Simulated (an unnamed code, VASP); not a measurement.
**Ir: VASP beside the unnamed code**

POSCAR

```
Ir
1.0
    0.0000000000      1.9156000000      1.9156000000
    1.9156000000      0.0000000000      1.9156000000
    1.9156000000      1.9156000000      0.0000000000
Ir
1
Direct
    0.0000000000      0.0000000000      0.0000000000
```

The input INCAR.step1:

```
PREC = Accurate
ENCUT = 600
EDIFF = 1E-5
ISMEAR = -1
SIGMA = 0.05
LREAL = F
LASPH = T
NELM = 80
ALGO = Normal
LWAVE = T
LCHARG = F
GGA = PE
NBANDS = 10
```

The input INCAR.step2:

```
PREC = Accurate
ENCUT = 600
EDIFF = 1E-7
ISMEAR = -1
SIGMA = 0.05
LREAL = F
LASPH = T
NELM = 80
ALGO = Normal
ISIF = 3
LWAVE = F
LCHARG = F
GGA = PS
LHFCALC = T
AEXX = 0.25
PRECFOCK = Normal
IBRION = 2
NSW = 60
EDIFFG = -0.01
ISTART = 1
```

The input KPOINTS:

```
regular mesh
0
Gamma
  6 6 6
```

File input.yaml:

```yaml
crystal:
  lattice:
    - [0.0, 1.9156, 1.9156]
    - [1.9156, 0.0, 1.9156]
    - [1.9156, 1.9156, 0.0]
  atoms:
    - { symbol: Ir, position: [0.0, 0.0, 0.0] }
hamiltonian:
  xc: { exchange: pbesol, correlation: pbesol, exx: { coeff: 0.25 } }
  pseudopotentials: { kind: paw }
kpoints:
  mp_grid: { grid: [6, 6, 6] }
scf:
  occupations: { method: fermi_dirac, width: 0.05 }
output:
  forces: true
  stress: true
relax:
  f_tol: 0.01
  max_steps: 40
  cell: { stress_tol: 0.05 }
```

Alike in both runs: task relaxation of cell and atoms; functional PBEsol-based global hybrid with a share of 0.25 of exact exchange; k mesh 6 × 6 × 6; occupations fermi-dirac, width 0.05 eV; no spin polarisation.

```csv
,VASP,unnamed code
version,VASP 6.6.1,unnamed code
potentials or method,"VASP PAW PBE potentials, release 64 (Ir)",unnamed-code PAW
plane-wave cutoff (eV),600,420
valence electrons in the cell,9,17
```

VASP gave:

```
gap on the k mesh at the Fermi level, each at its own relaxed structure (eV)  : none
relaxed volume (Å³/atom)                                                      : 13.82
relaxed length of the cell vector where the two differ most in proportion (Å) : 2.694
```

**Question.** Which values does the unnamed code return?

**Answer.** gap on the k mesh at the Fermi level, each at its own relaxed structure (eV): none; relaxed volume (Å³/atom): 13.73; relaxed length of the cell vector where the two differ most in proportion (Å): 2.688.

VASP's potentials were made for PBE, not for PBEsol-based global hybrid. A gap of «none» marks a metal or a gap that the smearing closes. VASP's potentials hold 9 valence electrons a cell and the unnamed code's 17, so a difference there can come from the potentials and not from the codes.

The k mesh is coarse, so the values compare programs but aren't converged. Spin-orbit coupling is off throughout. Noted on the unnamed code's run: the plane-wave basis is chosen anew once the cell has moved, so the energies of steps on either side of that aren't comparable.

Run times:

|  | VASP | unnamed code |
| --- | --- | --- |
| wall time | not given | 27 s |
| run on | 1 core | 2 threads |
| processor | Intel Xeon Platinum 8488C (Sapphire Rapids) | Arm Neoverse V1 |
| launch command | `mpirun -np 1 vasp_std > vasp.out` | `dft run input.yaml --threads 2 --pin off --max-ram 5632MiB --backend cpu --events-out ev --progress --plain --runs-dir out` |

Each time is that of a single run on a host shared with other jobs, which can slow it. The unnamed code's time covers its whole relaxation, of 7 steps. The unnamed code was a development build.
